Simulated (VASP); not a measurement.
The system is V.

```
CELL_PARAMETERS angstrom
3.02400 0.00000 0.00000
0.00000 3.02400 0.00000
0.00000 0.00000 3.02400
ATOMIC_POSITIONS crystal
V 0.00000 0.00000 0.00000
V 0.50000 0.50000 0.50000
```

Base run:

```yaml
Program: VASP 6.6.1
Functional: PBE
Potentials_or_basis: VASP PAW PBE potentials, release 64 (V_sv)
Cutoff: 500 eV
k_mesh: 10 × 10 × 10
Occupations: fermi-dirac, width 0.1 eV
Spin: collinear spin, antiferromagnetic start
Starting_moments: "[2.0, -2.0] μB"
Hubbard_terms: V d U = 4.3 eV
```

Its results: band gap on the k mesh zero (filled and empty bands overlap); pressure 30.8 GPa.

Q: The run is repeated on the same cell with these changes: spin from collinear spin, antiferromagnetic start to no spin polarisation; further incar settings from ALGO = Normal; EDIFF = 1e-06; NBANDS = 24 to ALGO = Normal; EDIFF = 1e-06; NBANDS = 20. What comes out?

A: Band gap on the k mesh zero (bands 13 and 14 overlap by 2.33 eV); pressure 7.4 GPa.

Caveats: the cell stands under pressure; the U is typed as a test and isn't derived for this compound; the antiferromagnetic order is the one typed at the start, and another may lie lower (at least some runs); U without spin polarisation on a metal has little footing (at least some runs).

Cost: of two timed runs behind this (PBE+U single point; inputs of 2 atoms), the shorter took 33 s of wall time and the longer 2.4 min, on one MPI rank of Intel Xeon 8259CL. Launch command: `mpirun -np 1 vasp_std > vasp.out`. The hosts were shared with other jobs, which can slow a run.
